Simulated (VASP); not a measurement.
Input of a VASP 6.6.1 run:

INCAR

```
SYSTEM = Sm
PREC = Accurate
ENCUT = 520
EDIFF = 1E-8
ISMEAR = -1
SIGMA = 0.03
LREAL = .FALSE.
LASPH = .TRUE.
NELM = 200
ALGO = Normal
ISIF = 2
LWAVE = .FALSE.
LCHARG = .FALSE.
ISPIN = 2
MAGMOM = 5 5
LORBIT = 11
LMAXMIX = 6
GGA = PE
LEFG = .TRUE.
NBANDS = 27
GGA_COMPAT = .FALSE.
```

The input KPOINTS:

```
Automatic mesh
0
G
  10 10 10
  0 0 0
```

The input POSCAR:

```
Sm
1.0
    0.0000000000      3.2386610387      3.2386610387
    3.2386610387      0.0000000000      3.2386610387
    3.2386610387      3.2386610387      0.0000000000
Sm
2
Direct
    0.0000000000      0.0000000000      0.0000000000
    0.2500000000      0.2500000000      0.2500000000
```

Potentials or basis: VASP PAW PBE potentials, release 64 (Sm).

Command:

```bash
$ cat potpaw_PBE.64/Sm/POTCAR > POTCAR
$ mpirun -np 1 vasp_std > vasp.out
```

What does it give for the pressure?

0.0 GPa.

Predict the net moment.

12.60 μB per cell.

What does it give for the site moments?

Sm +5.78 μB.

Caveat: the magnetic or orbital state may not be the lowest. The state reached can hang on the start; a lower one may exist.

The VASP run behind this (2 atoms in its input) needed 14 min of wall time on one MPI rank of Intel Xeon 8259CL. The host was shared with other jobs.
